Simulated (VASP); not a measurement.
# K3Ba (Pm-3m) in VASP: single point with LDA

Aim: the single point of K3Ba with LDA.

Program: VASP 6.6.1. These are calculated values, not measurements. Logs are shortened: lines on timing, memory, paths and dates and some standing lists are left out, and cuts for length are marked.

### Step 1. The cell of the first run

It takes space group Pm-3m (No. 221, cubic). The conventional cell has a = 6.563 Å, b = 6.563 Å, c = 6.563 Å, α = 90.00°, β = 90.00°, γ = 90.00°.

### Step 2. Single point, LDA

Contents of INCAR:

```
PREC = Accurate
ENCUT = 500
EDIFF = 1E-6
ISMEAR = 1
SIGMA = 0.1
LREAL = False
LASPH = True
NELM = 120
ALGO = Normal
ISIF = 2
LWAVE = False
LCHARG = False
GGA = CA
NBANDS = 26
GGA_COMPAT = False
```

Contents of KPOINTS:

```
regular mesh
0
Gamma
  3 3 3
```

Contents of POSCAR:

```
K3Ba
1.0
    6.5628970000      0.0000000000      0.0000000000
    0.0000000000      6.5628970000      0.0000000000
    0.0000000000      0.0000000000      6.5628970000
K Ba
3 1
Direct
    0.0000000000      0.5000000000      0.5000000000
    0.5000000000      0.0000000000      0.5000000000
    0.5000000000      0.5000000000      0.0000000000
    0.0000000000      0.0000000000      0.0000000000
```

Potentials or basis: VASP PAW LDA potentials, release 64 (K_sv, Ba_sv).

The run is started by

```sh
cat potpaw_LDA.64/K_sv/POTCAR potpaw_LDA.64/Ba_sv/POTCAR > POTCAR
mpirun -np 1 vasp_std > vasp.out
```

OUTCAR:

```text
PREC = Accurate
   ENCUT = 500
   EDIFF = 1E-6
   ISMEAR = 1
   LREAL = False
   LASPH = True
   NELM = 120
   ISIF = 2
   GGA = CA

 ion  position               nearest neighbor table
   1  0.000  0.500  0.500-
   2  0.500  0.000  0.500-
   3  0.500  0.500  0.000-
   4  0.000  0.000  0.000-

  LATTYP: Found a simple cubic cell.
 ALAT       =     6.5628970000

  Lattice vectors:

 A1 = (   6.5628970000,   0.0000000000,   0.0000000000)
 A2 = (   0.0000000000,   6.5628970000,   0.0000000000)
 A3 = (   0.0000000000,   0.0000000000,   6.5628970000)

Analysis of symmetry for initial positions (statically):
=====================================================================
 Subroutine PRICEL returns:
 Original cell was already a primitive cell.

 Routine SETGRP: Setting up the symmetry group for a
 simple cubic supercell.

 Subroutine GETGRP returns: Found 48 space group operations
 (whereof 48 operations were pure point group operations)
 out of a pool of 48 trial point group operations.

The static configuration has the point symmetry O_h .

Analysis of symmetry for dynamics (positions and initial velocities):
=====================================================================
 Subroutine PRICEL returns:
 Original cell was already a primitive cell.

 Routine SETGRP: Setting up the symmetry group for a
 simple cubic supercell.

 Subroutine GETGRP returns: Found 48 space group operations
 (whereof 48 operations were pure point group operations)
 out of a pool of 48 trial point group operations.

The dynamic configuration has the point symmetry O_h .

 Subroutine INISYM returns: Found 48 space group operations
 (whereof 48 operations are pure point group operations),
 and found     1 'primitive' translations

----------------------------------------------------------------------------------------

                                     Primitive cell

  volume of cell :     282.6746

  direct lattice vectors                    reciprocal lattice vectors
     6.562897000  0.000000000  0.000000000     0.152371735  0.000000000  0.000000000
[... 61 lines left out ...]
   ISTART =      0    job   : 0-new  1-cont  2-samecut
   ICHARG =      2    charge: 1-file 2-atom 10-const
   ISPIN  =      1    spin polarized calculation?
   LNONCOLLINEAR =      F non collinear calculations
   LSORBIT =      F    spin-orbit coupling
   LASPH  =      T    aspherical Exc in radial PAW
   ENCUT  =  500.0 eV  36.75 Ry    6.06 a.u.  11.97 11.97 11.97*2*pi/ulx,y,z
   NELM   =    120;   NELMIN=  2; NELMDL= -5     # of ELM steps
   EDIFF  = 0.1E-05   stopping-criterion for ELM
   LREAL  =      F    real-space projection
   EDIFFG = 0.1E-04   stopping-criterion for IOM
   NSW    =      0    number of steps for IOM
   IBRION =     -1    ionic relax: 0-MD 1-quasi-New 2-CG
   NFREE  =      0    steps in history (QN), initial steepest desc. (CG)
   ISIF   =      2    stress and relaxation
   ISYM   =      2    0-nonsym 1-usesym 2-fastsym
   POTIM  = 0.5000    time-step for ionic-motion
   TEBEG  =    0.0;   TEEND  =   0.0 temperature during run
   PSTRESS=    0.0 pullay stress
   NELECT =      37.0000    total number of electrons
   NUPDOWN=      -1.0000    fix difference up-down
   EMIN   =  10.00;   EMAX   =-10.00  energy-range for DOS
   EFERMI =   0.00;   METHOD = LEGACY
   ISMEAR =     1;   SIGMA  =   0.10  broadening in eV -4-tet -1-fermi 0-gaus
   EFERMI_NEDOS =   21; number of points for ismear=-14 and -15
   IALGO  =     38    algorithm
   IMIX   =      4    mixing-type and parameters
     AMIX     =   0.40;   BMIX     =  1.00
     AMIX_MAG =   1.60;   BMIX_MAG =  1.00
  volume/ion in A,a.u.               =      70.67       476.90
  Fermi-wavevector in a.u.,A,eV,Ry     =   0.831215  1.570768  9.400506  0.690918
  Thomas-Fermi vector in A             =   1.944064
   LORBIT       =      0    0 simple, 1 ext, 2 COOP (PROOUT), +10 PAW based schemes
   GGA     = CA    functional components
   LHFCALC =     F    Hartree Fock is set to
   AEXX    =    0.0000 exact exchange contribution
   IVDW    =     0    specifies the selected vdW correction
   LEPSILON=     F    determine dielectric tensor
   LRPA    =     F    only Hartree local field effects (RPA)
 non-spin polarized calculation
 Methfessel and Paxton  Order N= 1 SIGMA  =   0.10
  energy-cutoff  :      500.00
  volume of cell :      282.67
 maximum number of plane-waves:      7183
 NGX is ok and might be reduce to    48

 number of electron      37.0000007 magnetization

 Free energy of the ion-electron system (eV)
  ---------------------------------------------------
  ext. energy  EPLUGINS =         0.00000000
  ---------------------------------------------------
  free energy    TOTEN  =        -5.07833658 eV

  energy without entropy =       -5.06052628  energy(sigma->0) =       -5.07239982

 E-fermi :  -0.0219     XC(G=0):  -6.3234

 val. band max:       -0.1358574368   @ k =   0.3333   0.3333   0.0000
 cond. band min:      -0.0191286777   @ k =   0.3333   0.3333   0.3333
 fundamental gap:      0.1167287591
 Fermi energy:        -0.0218688706

 k-point     1 :       0.0000    0.0000    0.0000
  band No.  band energies     occupation
      1     -31.3919      2.00000
      2     -31.3870      2.00000
      3     -31.3870      2.00000
      4     -29.7512      2.00000
      5     -15.1497      2.00000
      6     -15.1497      2.00000
[... 105 lines left out ...]
     25       1.7973     -0.00000
     26       1.7973     -0.00000

------------------------ aborting loop because EDIFF is reached ----------------------------------------

  FORCE on cell =-STRESS in cart. coord.  units (eV):
  Direction    XX          YY          ZZ          XY          YZ          ZX
  --------------------------------------------------------------------------------------
  -------------------------------------------------------------------------------------
  Total       -0.8910042     -0.8910042     -0.8910042     -0.0000000     -0.0000000      0.0000000
  in kB       -5.0501415     -5.0501415     -5.0501415     -0.0000000     -0.0000000      0.0000000
  external PRESSURE =      -5.0501415 kB  Pullay stress =       0.0000000 kB

 VOLUME and BASIS-vectors are now :
 -----------------------------------------------------------------------------
  energy-cutoff  :      500.00
  volume of cell :      282.67
      direct lattice vectors                 reciprocal lattice vectors
     6.562897000  0.000000000  0.000000000     0.152371735  0.000000000  0.000000000
     0.000000000  6.562897000  0.000000000     0.000000000  0.152371735  0.000000000
     0.000000000  0.000000000  6.562897000     0.000000000  0.000000000  0.152371735

 POSITION                                       TOTAL-FORCE (eV/Angst)
 -----------------------------------------------------------------------------------
      0.00000      3.28145      3.28145         0.000000      0.000000      0.000000
      3.28145      0.00000      3.28145         0.000000      0.000000      0.000000
      3.28145      3.28145      0.00000         0.000000      0.000000      0.000000
      0.00000      0.00000      0.00000         0.000000      0.000000      0.000000
 -----------------------------------------------------------------------------------
    total drift:                                0.000000     -0.000000     -0.000000

  FREE ENERGIE OF THE ION-ELECTRON SYSTEM (eV)
  ---------------------------------------------------
  free  energy   TOTEN  =        -5.0783365843 eV

  energy  without entropy=       -5.0605262773  energy(sigma->0) =       -5.07239982
```

OSZICAR:

```text
N       E                     dE             d eps       ncg     rms          rms(c)
DAV:   1     0.269492479240E+03    0.26949E+03   -0.14676E+04   208   0.109E+03
DAV:   2     0.160006513002E+02   -0.25349E+03   -0.24953E+03   286   0.325E+02
DAV:   3    -0.413937320743E+01   -0.20140E+02   -0.20067E+02   328   0.666E+01
DAV:   4    -0.503169269039E+01   -0.89232E+00   -0.88139E+00   286   0.139E+01
DAV:   5    -0.508466070965E+01   -0.52968E-01   -0.52903E-01   316   0.267E+00    0.423E+00
DAV:   6    -0.507808973550E+01    0.65710E-02   -0.38474E-02   284   0.116E+00    0.266E+00
DAV:   7    -0.507860903045E+01   -0.51929E-03   -0.37466E-02   276   0.871E-01    0.180E-01
DAV:   8    -0.507834337999E+01    0.26565E-03   -0.61409E-03   276   0.385E-01    0.979E-02
DAV:   9    -0.507833726168E+01    0.61183E-05   -0.27772E-04   266   0.685E-02    0.472E-02
DAV:  10    -0.507833622806E+01    0.10336E-05   -0.34770E-05   282   0.303E-02    0.934E-03
DAV:  11    -0.507833658427E+01   -0.35621E-06   -0.77061E-06   228   0.123E-02
   1 F= -.50783366E+01 E0= -.50723998E+01  d E =-.178103E-01
```

stdout:

```text
POSCAR found type information on POSCAR K Ba
 POSCAR found :  2 types and       4 ions
 scaLAPACK will be used
 LDA part: xc-table for (Slater(with rela. corr.)+CA(PZ))
 , standard interpolation
 POSCAR, INCAR and KPOINTS ok, starting setup
 FFT: planning ... GRIDC
 FFT: planning ... GRID_SOFT
 FFT: planning ... GRID
 WAVECAR not read
 entering main loop
```

Wall time 45 s (1 thread of Intel Xeon (Emerald Rapids), shared host); peak memory 0.25 GiB.

Results:

* Free energy: -5.0783 eV
* Pressure: -0.5 GPa
* Band gap on the k mesh: zero (an odd number of electrons rules out a gap without spin polarisation)

Caveat: spin-orbit coupling is left out, which moves the levels of the heavy elements.

The gap in the log of VASP goes by the Fermi energy; the results here count the filled bands.